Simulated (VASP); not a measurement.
# HgTe (P3_121) in VASP: settings compared, part 2 of 2

VASP 6.6.1. Earlier steps stand in the parts before.

## (3) Single point, PBEsol (volume scaled by 0.94)

File INCAR:

```
PREC = Accurate
ENCUT = 520
EDIFF = 1E-6
ISMEAR = -1
SIGMA = 0.05
LREAL = F
LASPH = T
NELM = 80
ALGO = Normal
ISIF = 2
LWAVE = F
LCHARG = F
GGA = PS
NBANDS = 36
```

File KPOINTS:

```
regular mesh
0
Gamma
  7 7 3
```

File POSCAR:

```
HgTe
1.0
    4.5604019066      0.0000000000      0.0000000000
   -2.2802009533      3.9494239025      0.0000000000
    0.0000000000      0.0000000000     10.2104108003
Hg Te
3 3
Direct
    0.6838584700      0.0000000000      0.3333333333
    0.0000000000      0.6838584700      0.6666666667
    0.3161415300      0.3161415300      0.0000000000
    0.5144290500      0.0000000000      0.8333333333
    0.0000000000      0.5144290500      0.1666666667
    0.4855709500      0.4855709500      0.5000000000
```

Potentials or basis: VASP PAW PBE potentials, release 64 (Hg, Te).

On the command line:

```
$ cat potpaw_PBE.64/Hg/POTCAR potpaw_PBE.64/Te/POTCAR > POTCAR
$ mpirun -np 1 vasp_std > vasp.out
```

OUTCAR:

```text
PREC = Accurate
   ENCUT = 520
   EDIFF = 1E-6
   ISMEAR = -1
   LREAL = F
   LASPH = T
   NELM = 80
   ISIF = 2
   GGA = PS

 ion  position               nearest neighbor table
   1  0.684  0.000  0.333-   5 2.66   6 2.66   5 3.26   6 3.26   5 3.62   6 3.62
   2  0.000  0.684  0.667-   4 2.66   6 2.66   4 3.26   6 3.26   4 3.62   6 3.62
   3  0.316  0.316  0.000-   4 2.66   5 2.66   4 3.26   5 3.26   5 3.62   4 3.62
   4  0.514  0.000  0.833-   2 2.66   3 2.66   2 3.26   3 3.26   2 3.62   3 3.62
   5  0.000  0.514  0.167-   1 2.66   3 2.66   1 3.26   3 3.26   1 3.62   3 3.62
[... 984 lines left out ...]
  Total        1.3651618      1.3651618      1.6853803      0.0000000     -0.0000000      0.0000000
  in kB       11.8936355     11.8936355     14.6834602      0.0000000     -0.0000000      0.0000000
  external PRESSURE =      12.8235770 kB  Pullay stress =       0.0000000 kB

 VOLUME and BASIS-vectors are now :
 -----------------------------------------------------------------------------
  energy-cutoff  :      520.00
  volume of cell :      183.90
      direct lattice vectors                 reciprocal lattice vectors
     4.560401907  0.000000000  0.000000000     0.219278919  0.126600743  0.000000000
    -2.280200953  3.949423902  0.000000000     0.000000000  0.253201486  0.000000000
     0.000000000  0.000000000 10.210410800     0.000000000  0.000000000  0.097939252

 POSITION                                       TOTAL-FORCE (eV/Angst)
 -----------------------------------------------------------------------------------
      3.11867      0.00000      3.40347        -0.093402      0.000000      0.000000
     -1.55933      2.70085      6.80694         0.046701     -0.080889     -0.000000
      0.72087      1.24858      0.00000         0.046701      0.080889      0.000000
      2.34600      0.00000      8.50868         0.479083     -0.000000      0.000000
     -1.17300      2.03170      1.70174        -0.239542      0.414898     -0.000000
      1.10720      1.91773      5.10521        -0.239542     -0.414898      0.000000
 -----------------------------------------------------------------------------------
    total drift:                               -0.000001     -0.000001     -0.000000

  FREE ENERGIE OF THE ION-ELECTRON SYSTEM (eV)
  ---------------------------------------------------
  free  energy   TOTEN  =       -12.7855862286 eV

  energy  without entropy=      -12.7855583294  energy(sigma->0) =      -12.78557228
```

stdout:

```text
POSCAR found type information on POSCAR HgTe
 POSCAR found :  2 types and       6 ions
 scaLAPACK will be used
 -----------------------------------------------------------------------------
|                                                                             |
|                                                                             |
|     You enforced a specific xc type in the INCAR file but a different       |
|     I HOPE YOU KNOW WHAT YOU ARE DOING!                                     |
|                                                                             |
 -----------------------------------------------------------------------------

 LDA part: xc-table for (Slater+PW92), standard interpolation
 POSCAR, INCAR and KPOINTS ok, starting setup
 FFT: planning ... GRIDC
 FFT: planning ... GRID_SOFT
 FFT: planning ... GRID
 WAVECAR not read
 entering main loop
```

Run time: 4.4 min. Hardware: 1 thread of AMD EPYC 7R13, shared host; peak memory 0.33 GiB.

Results:

| Quantity | Value |
| --- | --- |
| Free energy | -12.7856 eV |
| Pressure | 1.3 GPa |
| Largest force | 0.479 eV/Å |
| Band gap on the k mesh | 0.72 eV, indirect (least direct gap 0.89 eV) |

Forces in eV/Å, atoms in the order of the input:
```
Hg  -0.093  0.000  0.000
Hg   0.047 -0.081  0.000
Hg   0.047  0.081  0.000
Te   0.479  0.000  0.000
Te  -0.240  0.415  0.000
Te  -0.240 -0.415  0.000
```

Levels at points of the mesh, in eV from the valence-band top:
| k point | band 24 | band 25 | band 26 | band 27 | band 28 | band 29 | band 30 | band 31 |
| --- | --- | --- | --- | --- | --- | --- | --- | --- |
| (0.00, 0.00, 0.00) | -1.31 | -0.20 | -0.16 | -0.16 | 0.72 | 2.20 | 2.20 | 3.11 |

Caveat: the PAW data sets were made with another functional, which shifts forces and pressure a little; spin-orbit coupling is left out, which moves the levels of the heavy elements. A k mesh can miss the band edges.

## (4) Single point, PBEsol (volume scaled by 0.96)

File INCAR:

```
PREC = Accurate
ENCUT = 520
EDIFF = 1E-7
ISMEAR = -1
SIGMA = 0.05
LREAL = F
LASPH = T
NELM = 100
ALGO = Normal
ISIF = 2
LWAVE = F
LCHARG = F
GGA = PS
NBANDS = 36
```

File KPOINTS:

```
Automatic mesh
0
Gamma
  7 7 3
```

POSCAR: that of step 3 with these lines changed.

```diff
@@ -2,5 +2,5 @@
 1.0
-    4.5604019066      0.0000000000      0.0000000000
-   -2.2802009533      3.9494239025      0.0000000000
-    0.0000000000      0.0000000000     10.2104108003
+    4.5925184711      0.0000000000      0.0000000000
+   -2.2962592355      3.9772376633      0.0000000000
+    0.0000000000      0.0000000000     10.2823174708
 Hg Te
```

On the command line:

```
$ cat potpaw_PBE.64/Hg/POTCAR potpaw_PBE.64/Te/POTCAR > POTCAR
$ mpirun -np 1 vasp_std > vasp.out
```

Run time: 4.9 min. Hardware: 1 thread of AMD EPYC 7R13, shared host; peak memory 0.33 GiB.

It converged, with:

```
Free energy            : -12.8046 eV
Pressure               : 0.2 GPa
Largest force          : 0.316 eV/Å
Band gap on the k mesh : 0.69 eV, indirect (least direct gap 0.85 eV)
```

Forces on the atoms (eV/Å):
```
Hg  -0.074  0.000  0.000
Hg   0.037 -0.064  0.000
Hg   0.037  0.064  0.000
Te   0.316  0.000  0.000
Te  -0.158  0.274  0.000
Te  -0.158 -0.274  0.000
```

Levels at points of the mesh, in eV from the valence-band top:
| k point | band 25 | band 26 | band 27 | band 28 | band 29 | band 30 |
| --- | --- | --- | --- | --- | --- | --- |
| (0.00, 0.00, 0.00) | -0.19 | -0.16 | -0.16 | 0.69 | 2.19 | 2.19 |

Caveat: the PAW data sets were made with another functional, which shifts forces and pressure a little; spin-orbit coupling is left out, which moves the levels of the heavy elements. A k mesh can miss the band edges.

## (5) Single point, PBEsol (volume scaled by 0.98)

File INCAR:

```
ALGO = Normal ; EDIFF = 1E-6
ENCUT = 520 ; GGA = PS
ISIF = 2 ; ISMEAR = -1
LASPH = T ; LCHARG = F
LREAL = F ; LWAVE = F
NBANDS = 36 ; NELM = 60
PREC = Accurate ; SIGMA = 0.05
```

File KPOINTS:

```
k-points
0
Gamma
  7 7 3
```

POSCAR: that of step 4 with these lines changed.

```diff
@@ -2,5 +2,5 @@
 1.0
-    4.5925184711      0.0000000000      0.0000000000
-   -2.2962592355      3.9772376633      0.0000000000
-    0.0000000000      0.0000000000     10.2823174708
+    4.6241920132      0.0000000000      0.0000000000
+   -2.3120960066      4.0046677554      0.0000000000
+    0.0000000000      0.0000000000     10.3532322460
 Hg Te
```

On the command line:

```
$ cat potpaw_PBE.64/Hg/POTCAR potpaw_PBE.64/Te/POTCAR > POTCAR
$ mpirun -np 1 vasp_std > vasp.out
```

It took 4.1 min on 1 thread of AMD EPYC 7R13, shared host; peak memory 0.34 GiB.

Results (log left out):

```
Free energy            : -12.7992 eV
Pressure               : -0.7 GPa
Largest force          : 0.167 eV/Å
Band gap on the k mesh : 0.65 eV, indirect (least direct gap 0.81 eV)
```

Forces on the atoms (eV/Å):
```
Hg  -0.056  0.000  0.000
Hg   0.028 -0.048  0.000
Hg   0.028  0.048  0.000
Te   0.167  0.000  0.000
Te  -0.083  0.144  0.000
Te  -0.083 -0.144  0.000
```

Stress tensor (GPa, compression positive):
```
-0.67  0.00  0.00
 0.00 -0.67  0.00
 0.00  0.00 -0.81
```

Levels at points of the mesh, in eV from the valence-band top:
```
           k point  band 23  band 24  band 25  band 26  band 27  band 28  band 29  band 30  band 31  band 32
(0.00, 0.00, 0.00)    -1.24    -1.24    -0.18    -0.16    -0.16     0.65     2.17     2.17     3.08     3.08
```

Caveat: the PAW data sets were made with another functional, which shifts forces and pressure a little; spin-orbit coupling is left out, which moves the levels of the heavy elements. A k mesh can miss the band edges.

## (6) Single point, PBEsol (volume scaled by 1.02)

File INCAR:

```
SYSTEM = HgTe
PREC = Accurate
ENCUT = 520
EDIFF = 1E-6
ISMEAR = -1
SIGMA = 0.05
LREAL = .FALSE.
LASPH = .TRUE.
NELM = 60
ALGO = Normal
ISIF = 2
LWAVE = .FALSE.
LCHARG = .FALSE.
GGA = PS
NBANDS = 36
```

File KPOINTS:

```
Automatic mesh
0
G
  7 7 3
  0 0 0
```

POSCAR: that of step 5 with these lines changed.

```diff
@@ -2,5 +2,5 @@
 1.0
-    4.6241920132      0.0000000000      0.0000000000
-   -2.3120960066      4.0046677554      0.0000000000
-    0.0000000000      0.0000000000     10.3532322460
+    4.6862691120      0.0000000000      0.0000000000
+   -2.3431345560      4.0584281000      0.0000000000
+    0.0000000000      0.0000000000     10.4922183911
 Hg Te
```

Potentials or basis: VASP PAW PBE potentials, release 64 (Hg, Te).

On the command line:

```
$ cat potpaw_PBE.64/Hg/POTCAR potpaw_PBE.64/Te/POTCAR > POTCAR
$ mpirun -np 1 vasp_std > vasp.out
```

It took 5.3 min on 1 thread of AMD EPYC 7R13, shared host; peak memory 0.34 GiB.

It converged, with:

```
Free energy            : -12.7264 eV
Pressure               : -2.3 GPa
Largest force          : 0.097 eV/Å
Band gap on the k mesh : 0.59 eV, indirect (least direct gap 0.74 eV)
```

Forces in eV/Å, atoms in the order of the input:
```
Hg  -0.026  0.000  0.000
Hg   0.013 -0.023  0.000
Hg   0.013  0.023  0.000
Te  -0.097  0.000  0.000
Te   0.048 -0.084  0.000
Te   0.048  0.084  0.000
```

Stress tensor (GPa, compression positive):
```
-2.11  0.00  0.00
 0.00 -2.11  0.00
 0.00  0.00 -2.57
```

Levels at points of the mesh, in eV from the valence-band top:
| k point | band 25 | band 26 | band 27 | band 28 | band 29 | band 30 |
| --- | --- | --- | --- | --- | --- | --- |
| (0.00, 0.00, 0.00) | -0.16 | -0.15 | -0.15 | 0.59 | 2.12 | 2.12 |

Caveat: the PAW data sets were made with another functional, which shifts forces and pressure a little; spin-orbit coupling is left out, which moves the levels of the heavy elements.

## (7) The runs side by side

```csv
level,cell,gap on the mesh (eV),pressure (GPa),largest force (eV/Å)
r2SCAN,"a = 4.655, b = 4.655, c = 10.423 Å, angles 90.0, 90.0, 120.0°, 6 atoms",0.87,0.0,0.01
PBEsol,"a = 4.560, b = 4.560, c = 10.210 Å, angles 90.0, 90.0, 120.0°, 6 atoms",0.72,1.3,0.48
PBEsol,"a = 4.593, b = 4.593, c = 10.282 Å, angles 90.0, 90.0, 120.0°, 6 atoms",0.69,0.2,0.32
PBEsol,"a = 4.624, b = 4.624, c = 10.353 Å, angles 90.0, 90.0, 120.0°, 6 atoms",0.65,-0.7,0.17
PBEsol,"a = 4.686, b = 4.686, c = 10.492 Å, angles 90.0, 90.0, 120.0°, 6 atoms",0.59,-2.3,0.10
```

Alike in all rows: task single point; potentials or basis VASP PAW PBE potentials, release 64 (Hg, Te); no spin polarisation; k mesh 7 × 7 × 3; cutoff (eV) 520; smearing fermi-dirac 0.05 eV.

Caveats: the PAW data sets were made with another functional, which shifts forces and pressure a little; spin-orbit coupling is left out, which moves the levels of the heavy elements.

Total energies depend on the potentials used, so only differences within one code and one set of settings carry meaning.
